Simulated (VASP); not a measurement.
# HfB2 (P6/mmm) in VASP: single point with PBE

Aim: the single point of HfB2 with PBE.

All numbers are computed with VASP 6.6.1; they aren't measurements. Logs are shortened: lines on timing, memory, paths and dates and some standing lists are left out, and cuts for length are marked.

## Step 1: The cell of the first run

The structure is hexagonal, space group P6/mmm (No. 191). The conventional cell has a = 3.145 Å, b = 3.145 Å, c = 3.487 Å, α = 90.00°, β = 90.00°, γ = 120.00°. Hf (site symmetry 6/mmm) has 12 B at 2.52 Å and 6 Hf at 3.15 Å within 3.3 Å. B (site symmetry -6m2) has 3 B at 1.82 Å within 2.4 Å.

## Step 2: Single point, PBE

The input, INCAR:

```
SYSTEM = HfB2
PREC = Accurate ; ENCUT = 520
EDIFF = 1E-6 ; ISMEAR = 0
SIGMA = 0.1 ; LREAL = .FALSE.
LASPH = .TRUE. ; NELM = 100
ALGO = Normal ; ISIF = 2
LWAVE = .FALSE. ; LCHARG = .FALSE.
GGA = PE ; ISYM = 0
NBANDS = 15
```

The input, KPOINTS:

```
Automatic mesh
0
G
  11 10 13
  0 0 0
```

The input, POSCAR:

```
HfB2
1.0
    3.1451685378      0.0000000000      0.0000000000
    0.0000000000      3.4870323116      0.0000000000
    1.5725842689      0.0000000000      2.7237958529
Hf B
1 2
Direct
    0.0000000000      0.0000000000      0.0000000000
    0.3333333333      0.5000000000      0.3333333333
    0.6666666667      0.5000000000      0.6666666667
```

Potentials or basis: VASP PAW PBE potentials, release 64 (Hf_pv, B).

Launch:

```console
> cat potpaw_PBE.64/Hf_pv/POTCAR potpaw_PBE.64/B/POTCAR > POTCAR
> mpirun -np 1 vasp_std > vasp.out
```

OUTCAR:

```text
SYSTEM = HfB2
   PREC = Accurate
   ENCUT = 520
   EDIFF = 1E-6
   ISMEAR = 0
   LREAL = .FALSE.
   LASPH = .TRUE.
   NELM = 100
   ISIF = 2
   GGA = PE
   ISYM = 0

 ion  position               nearest neighbor table
   1  0.000  0.000  0.000-   2 2.52   3 2.52   2 2.52   3 2.52   3 2.52   3 2.52   2 2.52   2 2.52
                             3 2.52   3 2.52   2 2.52   2 2.52
   2  0.333  0.500  0.333-   3 1.82   3 1.82   3 1.82   1 2.52   1 2.52   1 2.52   1 2.52   1 2.52
                             1 2.52
   3  0.667  0.500  0.667-   2 1.82   2 1.82   2 1.82   1 2.52   1 2.52   1 2.52   1 2.52   1 2.52
                             1 2.52

IMPORTANT INFORMATION: All symmetrisations will be switched off!
NOSYMM: (Re-)initialisation of all symmetry stuff for point group C_1.

----------------------------------------------------------------------------------------

                                     Primitive cell

  volume of cell :      29.8727

  direct lattice vectors                    reciprocal lattice vectors
     3.145168538  0.000000000  0.000000000     0.317947985  0.000000000 -0.183567355
     0.000000000  3.487032312  0.000000000     0.000000000  0.286776809  0.000000000
     1.572584269  0.000000000  2.723795853     0.000000000  0.000000000  0.367134710

  length of vectors
     3.145168538  3.487032312  3.145168538     0.367134710  0.286776809  0.367134710

  position of ions in fractional coordinates (direct lattice)
     0.000000000  0.000000000  0.000000000
     0.333333333  0.500000000  0.333333333
     0.666666667  0.500000000  0.666666667

  ion indices of the primitive-cell ions
   primitive index   ion index
                 1           1
                 2           2
                 3           3

----------------------------------------------------------------------------------------

 KPOINTS: Automatic mesh

Automatic generation of k-mesh.
 Grid dimensions read from file:
 generate k-points for:   11   10   13

 Generating k-lattice:

  Cartesian coordinates                     Fractional coordinates (reciprocal lattice)
     0.028904362  0.000000000 -0.016687941     0.090909091  0.000000000 -0.000000000
     0.000000000  0.028677681  0.000000000     0.000000000  0.100000000  0.000000000
     0.000000000  0.000000000  0.028241132     0.000000000  0.000000000  0.076923077

  Length of vectors
     0.033375883  0.028677681  0.028241132

  Shift w.r.t. Gamma in fractional coordinates (k-lattice)
     0.000000000  0.000000000  0.000000000

 -----------------------------------------------------------------------------
|                                                                             |
|           W    W    AA    RRRRR   N    N  II  N    N   GGGG   !!!           |
|           W    W   A  A   R    R  NN   N  II  NN   N  G    G  !!!           |
|           W    W  A    A  R    R  N N  N  II  N N  N  G       !!!           |
|           W WW W  AAAAAA  RRRRR   N  N N  II  N  N N  G  GGG   !            |
|           WW  WW  A    A  R   R   N   NN  II  N   NN  G    G                |
|           W    W  A    A  R    R  N    N  II  N    N   GGGG   !!!           |
|                                                                             |
|     Your reciprocal lattice and k-lattice belong to different lattice       |
|     classes:                                                                |
|                                                                             |
|        The reciprocal lattice is hexagonal,                                 |
|        whereas your k-lattice is simple monoclinic.                         |
|                                                                             |
|     Results are often still useful ...                                      |
|                                                                             |
 -----------------------------------------------------------------------------

 WARNING: IBZKPT: internal override: KBLOWUP is changed to .FALSE.
      ... skipping the blow-up phase ...

 Subroutine IBZKPT returns following result:
 ===========================================

 Found    716 irreducible k-points:

 Following reciprocal coordinates:
            Coordinates               Weight
  0.000000  0.000000  0.000000      1.000000
  0.090909  0.000000 -0.000000      2.000000
  0.181818  0.000000 -0.000000      2.000000
  0.272727  0.000000  0.000000      2.000000
  0.363636  0.000000 -0.000000      2.000000
  0.454545  0.000000 -0.000000      2.000000
[... 16 lines left out ...]
  0.454545  0.200000 -0.000000      2.000000
 -0.454545  0.200000  0.000000      2.000000
 [... further k-points ...]
   k-points           NKPTS =    716   k-points in BZ     NKDIM =    716   number of bands    NBANDS=     15
   number of dos      NEDOS =    301   number of ions     NIONS =      3
   total plane-waves  NPLWV =  16128
   dimension x,y,z NGX =    24 NGY =   28 NGZ =   24
   dimension x,y,z NGXF=    48 NGYF=   56 NGZF=   48
   ions per type =               1   2
   NGX,Y,Z   is equivalent  to a cutoff of  12.69, 13.35, 12.69 a.u.
   NGXF,Y,Z  is equivalent  to a cutoff of  25.37, 26.70, 25.37 a.u.
 SYSTEM =  HfB2
   PREC   = accura    normal or accurate (medium, high low for compatibility)
   ISTART =      0    job   : 0-new  1-cont  2-samecut
   ICHARG =      2    charge: 1-file 2-atom 10-const
   ISPIN  =      1    spin polarized calculation?
   LNONCOLLINEAR =      F non collinear calculations
   LSORBIT =      F    spin-orbit coupling
   LASPH  =      T    aspherical Exc in radial PAW
   ENCUT  =  520.0 eV  38.22 Ry    6.18 a.u.   5.85  6.48  5.85*2*pi/ulx,y,z
   NELM   =    100;   NELMIN=  2; NELMDL= -5     # of ELM steps
   EDIFF  = 0.1E-05   stopping-criterion for ELM
   LREAL  =      F    real-space projection
   EDIFFG = 0.1E-04   stopping-criterion for IOM
   NSW    =      0    number of steps for IOM
   IBRION =     -1    ionic relax: 0-MD 1-quasi-New 2-CG
   NFREE  =      0    steps in history (QN), initial steepest desc. (CG)
   ISIF   =      2    stress and relaxation
   ISYM   =      0    0-nonsym 1-usesym 2-fastsym
   POTIM  = 0.5000    time-step for ionic-motion
   TEBEG  =    0.0;   TEEND  =   0.0 temperature during run
   PSTRESS=    0.0 pullay stress
   NELECT =      16.0000    total number of electrons
   NUPDOWN=      -1.0000    fix difference up-down
   EMIN   =  10.00;   EMAX   =-10.00  energy-range for DOS
   EFERMI =   0.00;   METHOD = LEGACY
   ISMEAR =     0;   SIGMA  =   0.10  broadening in eV -4-tet -1-fermi 0-gaus
   EFERMI_NEDOS =   21; number of points for ismear=-14 and -15
   IALGO  =     38    algorithm
   IMIX   =      4    mixing-type and parameters
     AMIX     =   0.40;   BMIX     =  1.00
     AMIX_MAG =   1.60;   BMIX_MAG =  1.00
  volume/ion in A,a.u.               =       9.96        67.20
  Fermi-wavevector in a.u.,A,eV,Ry     =   1.329505  2.512400 24.049438  1.767584
  Thomas-Fermi vector in A             =   2.458662
   LORBIT       =      0    0 simple, 1 ext, 2 COOP (PROOUT), +10 PAW based schemes
   GGA     = PE    functional components
   LHFCALC =     F    Hartree Fock is set to
   AEXX    =    0.0000 exact exchange contribution
   IVDW    =     0    specifies the selected vdW correction
   LEPSILON=     F    determine dielectric tensor
   LRPA    =     F    only Hartree local field effects (RPA)
 non-spin polarized calculation
 Gauss-broadening in eV      SIGMA  =   0.10
  energy-cutoff  :      520.00
  volume of cell :       29.87
 maximum number of plane-waves:       820
   NGX = 11   NGY = 13   NGZ = 11

 number of electron      15.9999997 magnetization

 Free energy of the ion-electron system (eV)
  ---------------------------------------------------
  ext. energy  EPLUGINS =         0.00000000
  ---------------------------------------------------
  free energy    TOTEN  =       -26.40314937 eV

  energy without entropy =      -26.40197835  energy(sigma->0) =      -26.40256386

 E-fermi :   7.7072     XC(G=0): -12.5717

 val. band max:        7.6890803487   @ k =   0.0909  -0.3000   0.1538
 cond. band min:       7.7072921051   @ k =  -0.0909   0.3000   0.0769
 fundamental gap:      0.0182117563
 Fermi energy:         7.7071557369

 k-point     1 :       0.0000    0.0000    0.0000
  band No.  band energies     occupation
      1     -23.0259      2.00000
      2     -22.5347      2.00000
      3     -22.5325      2.00000
      4      -6.0947      2.00000
      5       4.6362      2.00000
      6       4.7449      2.00000
      7       4.7459      2.00000
      8       4.8436      2.00000
      9      11.6264      0.00000
     10      11.6278      0.00000
     11      12.2574      0.00000
     12      12.2579      0.00000
     13      12.5894      0.00000
     14      12.5994      0.00000
     15      12.6007      0.00000

 k-point     2 :       0.0909    0.0000   -0.0000
  band No.  band energies     occupation
      1     -23.0157      2.00000
      2     -22.5963      2.00000
      3     -22.5480      2.00000
      4      -5.9174      2.00000
      5       4.2432      2.00000
      6       4.6933      2.00000
      7       4.7333      2.00000
      8       4.8140      2.00000
      9      11.0411      0.00000
     10      11.5033      0.00000
     11      11.5366      0.00000
     12      11.8410      0.00000
     13      13.1472      0.00000
     14      13.4919      0.00000
     15      13.8403      0.00000
[... 365 lines left out ...]
      3     -22.6942      2.00000
      4      -2.3295      2.00000
      5      -1.1035      2.00000
      6       3.5930      2.00000
      7       4.0372      2.00000
      8       4.6499      2.00000
      9       8.9989      0.00000
     10      11.6077      0.00000
     11      13.4373      0.00000
     12      13.4538      0.00000
     13      15.0544      0.00000
     14      15.4646      0.00000
     15      18.8964      0.00000

 k-point    24 :      -0.4545    0.2000    0.0000
  band No.  band energies     occupation
      1     -23.2502      2.00000
      2     -22.9784      2.00000
      3     -22.6942      2.00000
      4      -2.3295      2.00000
      5      -1.1035      2.00000
      6       3.5930      2.00000
      7       4.0372      2.00000
      8       4.6499      2.00000
      9       8.9989      0.00000
     10      11.6077      0.00000
     11      13.4373      0.00000
     12      13.4538      0.00000
     13      15.0544      0.00000
     14      15.4646      0.00000
     15      18.8964      0.00000

 [... further k-points ...]

------------------------ aborting loop because EDIFF is reached ----------------------------------------

  FORCE on cell =-STRESS in cart. coord.  units (eV):
  Direction    XX          YY          ZZ          XY          YZ          ZX
  --------------------------------------------------------------------------------------
  -------------------------------------------------------------------------------------
  Total       -0.0656893     -0.0446379     -0.0955823     -0.0000000     -0.0000001     -0.0041151
  in kB       -3.5231450     -2.3940862     -5.1264128     -0.0000014     -0.0000038     -0.2207048
  external PRESSURE =      -3.6812147 kB  Pullay stress =       0.0000000 kB

 VOLUME and BASIS-vectors are now :
 -----------------------------------------------------------------------------
  energy-cutoff  :      520.00
  volume of cell :       29.87
      direct lattice vectors                 reciprocal lattice vectors
     3.145168538  0.000000000  0.000000000     0.317947985  0.000000000 -0.183567355
     0.000000000  3.487032312  0.000000000     0.000000000  0.286776809  0.000000000
     1.572584269  0.000000000  2.723795853     0.000000000  0.000000000  0.367134710

 POSITION                                       TOTAL-FORCE (eV/Angst)
 -----------------------------------------------------------------------------------
      0.00000      0.00000      0.00000         0.000000     -0.000000      0.000000
      1.57258      1.74352      0.90793         0.019779      0.000000      0.001622
      3.14517      1.74352      1.81586        -0.019780      0.000000     -0.001622
 -----------------------------------------------------------------------------------
    total drift:                                0.000000     -0.000000     -0.000000

  FREE ENERGIE OF THE ION-ELECTRON SYSTEM (eV)
  ---------------------------------------------------
  free  energy   TOTEN  =       -26.4031493675 eV

  energy  without entropy=      -26.4019783450  energy(sigma->0) =      -26.40256386
```

It took 76 s on 1 thread of Intel Xeon 6975P-C (Granite Rapids), shared host; peak memory 0.41 GiB.

Results:

```
Free energy            : -26.4031 eV
Pressure               : -0.4 GPa
Largest force          : 0.020 eV/Å
Band gap on the k mesh : zero (bands 8 and 9 overlap by 1.32 eV)
```

Forces on the atoms (eV/Å):
```
Hf   0.000  0.000  0.000
B    0.020  0.000  0.002
B   -0.020  0.000 -0.002
```

Stress tensor (GPa, compression positive):
```
-0.35  0.00 -0.02
 0.00 -0.24  0.00
-0.02  0.00 -0.51
```

Caveat: spin-orbit coupling is left out, which moves the levels of the heavy elements.
